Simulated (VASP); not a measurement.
# ZnO (P6_3mc) in VASP: a series of runs

The runs below take ZnO through single point, with PBE.

All numbers are computed with VASP 6.6.1; they aren't measurements. Logs are shortened: lines on timing, memory, paths and dates and some standing lists are left out, and cuts for length are marked.

**1. The cell of the first run**

Symmetry: P6_3mc, No. 186, hexagonal system. The conventional cell has a = 3.246 Å, b = 3.246 Å, c = 5.240 Å, α = 90.00°, β = 90.00°, γ = 120.00°. Within 2.6 Å of Zn (site symmetry 3m) lie 4 O at 1.98 to 1.99 Å. Within 2.6 Å of O (site symmetry 3m) lie 4 Zn at 1.98 to 1.99 Å.

**2. Single point, PBE (11.96 Å³/atom)**

INCAR

```
SYSTEM = ZnO
  ALGO = Normal
  EDIFF = 1E-6
  ENCUT = 1340
  GGA = PE
  GGA_COMPAT = .FALSE.
  ISIF = 2
  ISMEAR = 0
  LASPH = .TRUE.
  LCHARG = .FALSE.
  LREAL = .FALSE.
  LWAVE = .FALSE.
  NBANDS = 26
  NELM = 120
  PREC = Accurate
  SIGMA = 0.01
```

KPOINTS

```
k-points
0
G
  9 9 4
  0 0 0
```

POSCAR

```
ZnO
1.0
    3.2462613205      0.0000000000      0.0000000000
   -1.6231306603      2.8113447709      0.0000000000
    0.0000000000      0.0000000000      5.2404300779
Zn O
2 2
Direct
    0.3333333333      0.6666666667     -0.0020276137
    0.6666666667      0.3333333333      0.4979723863
    0.3333333333      0.6666666667      0.3770276137
    0.6666666667      0.3333333333      0.8770276137
```

Potentials or basis: VASP PAW PBE potentials, release 64 (Zn, O_h).

Run with:

```
$ cat potpaw_PBE.64/Zn/POTCAR potpaw_PBE.64/O_h/POTCAR > POTCAR
$ mpirun -np 1 vasp_std > vasp.out
```

OUTCAR:

```text
SYSTEM = ZnO
   EDIFF = 1E-6
   ENCUT = 1340
   GGA = PE
   ISIF = 2
   ISMEAR = 0
   LASPH = .TRUE.
   LREAL = .FALSE.
   NELM = 120
   PREC = Accurate

 ion  position               nearest neighbor table
   1  0.333  0.667  0.998-   4 1.98   4 1.98   4 1.98   3 1.99
   2  0.667  0.333  0.498-   3 1.98   3 1.98   3 1.98   4 1.99
   3  0.333  0.667  0.377-   2 1.98   2 1.98   2 1.98   1 1.99
   4  0.667  0.333  0.877-   1 1.98   1 1.98   1 1.98   2 1.99

  LATTYP: Found a hexagonal cell.
 ALAT       =     3.2462613205
 C/A-ratio  =     1.6142970514

  Lattice vectors:

 A1 = (   3.2462613205,   0.0000000000,   0.0000000000)
 A2 = (  -1.6231306603,   2.8113447709,   0.0000000000)
 A3 = (   0.0000000000,   0.0000000000,   5.2404300779)

Analysis of symmetry for initial positions (statically):
=====================================================================
 Subroutine PRICEL returns:
 Original cell was already a primitive cell.

 Routine SETGRP: Setting up the symmetry group for a
 hexagonal supercell.

 Subroutine GETGRP returns: Found 12 space group operations
 (whereof  6 operations were pure point group operations)
 out of a pool of 24 trial point group operations.

The static configuration has the point symmetry C_3v.
 The point group associated with its full space group is C_6v.

Analysis of symmetry for dynamics (positions and initial velocities):
=====================================================================
 Subroutine PRICEL returns:
 Original cell was already a primitive cell.

 Routine SETGRP: Setting up the symmetry group for a
 hexagonal supercell.

 Subroutine GETGRP returns: Found 12 space group operations
 (whereof  6 operations were pure point group operations)
 out of a pool of 24 trial point group operations.

The dynamic configuration has the point symmetry C_3v.
 The point group associated with its full space group is C_6v.

 Subroutine INISYM returns: Found 12 space group operations
 (whereof  6 operations are pure point group operations),
 and found     1 'primitive' translations

----------------------------------------------------------------------------------------

                                     Primitive cell

  volume of cell :      47.8261

  direct lattice vectors                    reciprocal lattice vectors
     3.246261320  0.000000000  0.000000000     0.308046673  0.177850830  0.000000000
    -1.623130660  2.811344771  0.000000000     0.000000000  0.355701659  0.000000000
     0.000000000  0.000000000  5.240430078     0.000000000  0.000000000  0.190824033

  length of vectors
     3.246261320  3.246261321  5.240430078     0.355701659  0.355701659  0.190824033

  position of ions in fractional coordinates (direct lattice)
     0.333333333  0.666666667  0.997972386
     0.666666667  0.333333333  0.497972386
     0.333333333  0.666666667  0.377027614
     0.666666667  0.333333333  0.877027614

  ion indices of the primitive-cell ions
   primitive index   ion index
                 1           1
                 2           2
                 3           3
                 4           4

----------------------------------------------------------------------------------------

 KPOINTS: k-points

Automatic generation of k-mesh.
 Grid dimensions read from file:
 generate k-points for:    9    9    4

 Generating k-lattice:

  Cartesian coordinates                     Fractional coordinates (reciprocal lattice)
     0.034227408  0.019761203  0.000000000     0.111111111 -0.000000000  0.000000000
     0.000000000  0.039522407  0.000000000     0.000000000  0.111111111  0.000000000
     0.000000000  0.000000000  0.047706008     0.000000000  0.000000000  0.250000000

  Length of vectors
     0.039522407  0.039522407  0.047706008

  Shift w.r.t. Gamma in fractional coordinates (k-lattice)
     0.000000000  0.000000000  0.000000000

 Subroutine IBZKPT returns following result:
 ===========================================

 Found     36 irreducible k-points:

 Following reciprocal coordinates:
            Coordinates               Weight
  0.000000  0.000000  0.000000      1.000000
  0.111111 -0.000000  0.000000      6.000000
  0.222222 -0.000000  0.000000      6.000000
  0.333333  0.000000  0.000000      6.000000
  0.444444 -0.000000  0.000000      6.000000
  0.111111  0.111111  0.000000      6.000000
[... 16 lines left out ...]
  0.333333  0.222222  0.250000     24.000000
  0.333333  0.333333  0.250000      4.000000
 [... further k-points ...]
   k-points           NKPTS =     36   k-points in BZ     NKDIM =     36   number of bands    NBANDS=     26
   number of dos      NEDOS =    301   number of ions     NIONS =      4
   total plane-waves  NPLWV = 102400
   dimension x,y,z NGX =    40 NGY =   40 NGZ =   64
   dimension x,y,z NGXF=    80 NGYF=   80 NGZF=  128
   ions per type =               2   2
   NGX,Y,Z   is equivalent  to a cutoff of  20.48, 20.48, 20.30 a.u.
   NGXF,Y,Z  is equivalent  to a cutoff of  40.97, 40.97, 40.61 a.u.
 SYSTEM =  ZnO
   PREC   = accura    normal or accurate (medium, high low for compatibility)
   ISTART =      0    job   : 0-new  1-cont  2-samecut
   ICHARG =      2    charge: 1-file 2-atom 10-const
   ISPIN  =      1    spin polarized calculation?
   LNONCOLLINEAR =      F non collinear calculations
   LSORBIT =      F    spin-orbit coupling
   LASPH  =      T    aspherical Exc in radial PAW
   ENCUT  = 1340.0 eV  98.49 Ry    9.92 a.u.   9.69  9.69 15.64*2*pi/ulx,y,z
   NELM   =    120;   NELMIN=  2; NELMDL= -5     # of ELM steps
   EDIFF  = 0.1E-05   stopping-criterion for ELM
   LREAL  =      F    real-space projection
   EDIFFG = 0.1E-04   stopping-criterion for IOM
   NSW    =      0    number of steps for IOM
   IBRION =     -1    ionic relax: 0-MD 1-quasi-New 2-CG
   NFREE  =      0    steps in history (QN), initial steepest desc. (CG)
   ISIF   =      2    stress and relaxation
   ISYM   =      2    0-nonsym 1-usesym 2-fastsym
   POTIM  = 0.5000    time-step for ionic-motion
   TEBEG  =    0.0;   TEEND  =   0.0 temperature during run
   PSTRESS=    0.0 pullay stress
   NELECT =      36.0000    total number of electrons
   NUPDOWN=      -1.0000    fix difference up-down
   EMIN   =  10.00;   EMAX   =-10.00  energy-range for DOS
   EFERMI =   0.00;   METHOD = LEGACY
   ISMEAR =     0;   SIGMA  =   0.01  broadening in eV -4-tet -1-fermi 0-gaus
   EFERMI_NEDOS =   21; number of points for ismear=-14 and -15
   IALGO  =     38    algorithm
   IMIX   =      4    mixing-type and parameters
     AMIX     =   0.40;   BMIX     =  1.00
     AMIX_MAG =   1.60;   BMIX_MAG =  1.00
  volume/ion in A,a.u.               =      11.96        80.69
  Fermi-wavevector in a.u.,A,eV,Ry     =   1.489204  2.814187 30.174024  2.217728
  Thomas-Fermi vector in A             =   2.602142
   LORBIT       =      0    0 simple, 1 ext, 2 COOP (PROOUT), +10 PAW based schemes
   GGA     = PE    functional components
   LHFCALC =     F    Hartree Fock is set to
   AEXX    =    0.0000 exact exchange contribution
   IVDW    =     0    specifies the selected vdW correction
   LEPSILON=     F    determine dielectric tensor
   LRPA    =     F    only Hartree local field effects (RPA)
 non-spin polarized calculation
 Gauss-broadening in eV      SIGMA  =   0.01
  energy-cutoff  :     1340.00
  volume of cell :       47.83
 maximum number of plane-waves:      5360
 NGX is ok and might be reduce to    40

 number of electron      35.9999999 magnetization

 Free energy of the ion-electron system (eV)
  ---------------------------------------------------
  ext. energy  EPLUGINS =         0.00000000
  ---------------------------------------------------
  free energy    TOTEN  =       -17.84630550 eV

  energy without entropy =      -17.84630550  energy(sigma->0) =      -17.84630550

 E-fermi :   1.5570     XC(G=0): -10.8893

 val. band max:        1.4845838445   @ k =   0.0000   0.0000   0.0000
 cond. band min:       2.2593016473   @ k =   0.0000   0.0000   0.0000
 fundamental gap:      0.7747178028
 Fermi energy:         1.5569803132

 k-point     1 :       0.0000    0.0000    0.0000
  band No.  band energies     occupation
      1     -16.5705      2.00000
      2     -15.8587      2.00000
      3      -4.1916      2.00000
      4      -4.1916      2.00000
      5      -4.1485      2.00000
      6      -4.1277      2.00000
[... 18 lines left out ...]
     25      15.6274      0.00000
     26      15.6274      0.00000

 k-point     2 :       0.1111   -0.0000    0.0000
  band No.  band energies     occupation
      1     -16.5035      2.00000
      2     -15.8289      2.00000
      3      -4.2682      2.00000
      4      -4.1529      2.00000
      5      -4.1086      2.00000
      6      -4.0445      2.00000
[... 18 lines left out ...]
     25      15.5961      0.00000
     26      15.7659      0.00000

 k-point     3 :       0.2222   -0.0000    0.0000
  band No.  band energies     occupation
      1     -16.3250      2.00000
      2     -15.7574      2.00000
      3      -4.4154      2.00000
      4      -4.0962      2.00000
      5      -4.0624      2.00000
      6      -3.9571      2.00000
[... 18 lines left out ...]
     25      14.9615      0.00000
     26      15.7280      0.00000

 k-point     4 :       0.3333    0.0000    0.0000
  band No.  band energies     occupation
      1     -16.0983      2.00000
      2     -15.6905      2.00000
      3      -4.4946      2.00000
      4      -4.1429      2.00000
      5      -3.9802      2.00000
      6      -3.7819      2.00000
[... 18 lines left out ...]
     25      14.8766      0.00000
     26      15.5595      0.00000
[... 496 lines left out ...]
      1     -15.9391      2.00000
      2     -15.7141      2.00000
      3      -4.3773      2.00000
      4      -4.2970      2.00000
      5      -3.8989      2.00000
      6      -3.8866      2.00000
[... 18 lines left out ...]
     25      13.7601      0.00000
     26      16.8036      0.00000

 k-point    23 :       0.3333    0.2222    0.2500
  band No.  band energies     occupation
      1     -15.8055      2.00000
      2     -15.6947      2.00000
      3      -4.2946      2.00000
      4      -4.1564      2.00000
      5      -3.9587      2.00000
      6      -3.7418      2.00000
[... 18 lines left out ...]
     25      14.5855      0.00000
     26      16.0327      0.00000

 k-point    24 :       0.3333    0.3333    0.2500
  band No.  band energies     occupation
      1     -15.7240      2.00000
      2     -15.7240      2.00000
      3      -4.1737      2.00000
      4      -4.0311      2.00000
      5      -4.0311      2.00000
      6      -3.6942      2.00000
[... 18 lines left out ...]
     25      15.2415      0.00000
     26      16.3539      0.00000

 [... further k-points ...]

------------------------ aborting loop because EDIFF is reached ----------------------------------------

  FORCE on cell =-STRESS in cart. coord.  units (eV):
  Direction    XX          YY          ZZ          XY          YZ          ZX
  --------------------------------------------------------------------------------------
  -------------------------------------------------------------------------------------
  Total        1.5172339      1.5172339      1.4941079     -0.0000000      0.0000000      0.0000000
  in kB       50.8274838     50.8274838     50.0527605     -0.0000000      0.0000000      0.0000000
  external PRESSURE =      50.5692427 kB  Pullay stress =       0.0000000 kB

 VOLUME and BASIS-vectors are now :
 -----------------------------------------------------------------------------
  energy-cutoff  :     1340.00
  volume of cell :       47.83
      direct lattice vectors                 reciprocal lattice vectors
     3.246261320  0.000000000  0.000000000     0.308046673  0.177850830  0.000000000
    -1.623130660  2.811344771  0.000000000     0.000000000  0.355701659  0.000000000
     0.000000000  0.000000000  5.240430078     0.000000000  0.000000000  0.190824033

 POSITION                                       TOTAL-FORCE (eV/Angst)
 -----------------------------------------------------------------------------------
     -0.00000      1.87423      5.22980        -0.000000      0.000000      0.002781
      1.62313      0.93711      2.60959         0.000000     -0.000000      0.002781
     -0.00000      1.87423      1.97579        -0.000000     -0.000000     -0.002781
      1.62313      0.93711      4.59600         0.000000      0.000000     -0.002781
 -----------------------------------------------------------------------------------
    total drift:                               -0.000000      0.000000     -0.000155

  FREE ENERGIE OF THE ION-ELECTRON SYSTEM (eV)
  ---------------------------------------------------
  free  energy   TOTEN  =       -17.8463055009 eV

  energy  without entropy=      -17.8463055009  energy(sigma->0) =      -17.84630550
```

Run time: 65 s. Hardware: 1 thread of Intel Xeon 6975P-C (Granite Rapids), shared host; peak memory 0.4 GiB.

Results:

| Property | Result |
| --- | --- |
| Free energy | -17.8463 eV |
| Pressure | 5.1 GPa |
| Band gap on the k mesh | 0.77 eV |

Forces on the atoms (eV/Å):
```
Zn   0.000  0.000  0.003
Zn   0.000  0.000  0.003
O    0.000  0.000 -0.003
O    0.000  0.000 -0.003
```

Caveat: the cell stands under pressure; semilocal functionals underestimate gaps, and a narrow one can read as zero.

**3. Single point, PBE**

This run uses another cell than the first one, of 11.81 Å³/atom.

INCAR

```
SYSTEM = ZnO
ALGO = Normal ; EDIFF = 1E-6
ENCUT = 1340 ; GGA = PE
GGA_COMPAT = .FALSE. ; ISIF = 2
ISMEAR = 0 ; LASPH = .TRUE.
LCHARG = .FALSE. ; LREAL = .FALSE.
LWAVE = .FALSE. ; NBANDS = 26
NELM = 120 ; PREC = Accurate
SIGMA = 0.01
```

KPOINTS

```
k-points
0
G
  12 12 6
  0 0 0
```

POSCAR

```
ZnO
1.0
    3.2353408614      0.0000000000      0.0000000000
   -1.6176704307      2.8018873759      0.0000000000
    0.0000000000      0.0000000000      5.2109518227
Zn O
2 2
Direct
    0.3333333333      0.6666666667     -0.0023477534
    0.6666666667      0.3333333333      0.4976522466
    0.3333333333      0.6666666667      0.3773477534
    0.6666666667      0.3333333333      0.8773477534
```

Potentials or basis: VASP PAW PBE potentials, release 64 (Zn, O_h).

Run with:

```
$ cat potpaw_PBE.64/Zn/POTCAR potpaw_PBE.64/O_h/POTCAR > POTCAR
$ mpirun -np 1 vasp_std > vasp.out
```

Run time: 4 min. Hardware: 1 thread of Intel Xeon Platinum 8488C (Sapphire Rapids), shared host; peak memory 0.52 GiB.

The run converged. Its results:

```
Free energy            : -17.8237 eV
Pressure               : 7.0 GPa
Largest force          : 0.004 eV/Å
Band gap on the k mesh : 0.80 eV
```

Forces on the atoms (eV/Å):
```
Zn   0.000  0.000  0.004
Zn   0.000  0.000  0.004
O    0.000  0.000 -0.004
O    0.000  0.000 -0.004
```

Stress tensor (GPa, compression positive):
```
6.97 0.00 0.00
0.00 6.97 0.00
0.00 0.00 7.09
```

Levels at points of the mesh, in eV from the valence-band top:
| k point | band 15 | band 16 | band 17 | band 18 | band 19 | band 20 | band 21 | band 22 |
| --- | --- | --- | --- | --- | --- | --- | --- | --- |
| (0.00, 0.00, 0.00) | -0.80 | -0.09 | 0.00 | 0.00 | 0.80 | 5.25 | 8.23 | 12.93 |
| (0.50, 0.00, 0.00) | -2.85 | -2.29 | -1.30 | -0.85 | 5.81 | 6.88 | 7.60 | 8.56 |
| (0.00, 0.00, 0.50) | -0.40 | -0.40 | -0.40 | -0.40 | 3.47 | 3.47 | 10.10 | 10.10 |
| (0.50, 0.00, 0.50) | -1.53 | -1.53 | -1.39 | -1.39 | 5.72 | 5.72 | 8.47 | 8.47 |

Caveat: the cell stands under pressure; semilocal functionals underestimate gaps, and a narrow one can read as zero.
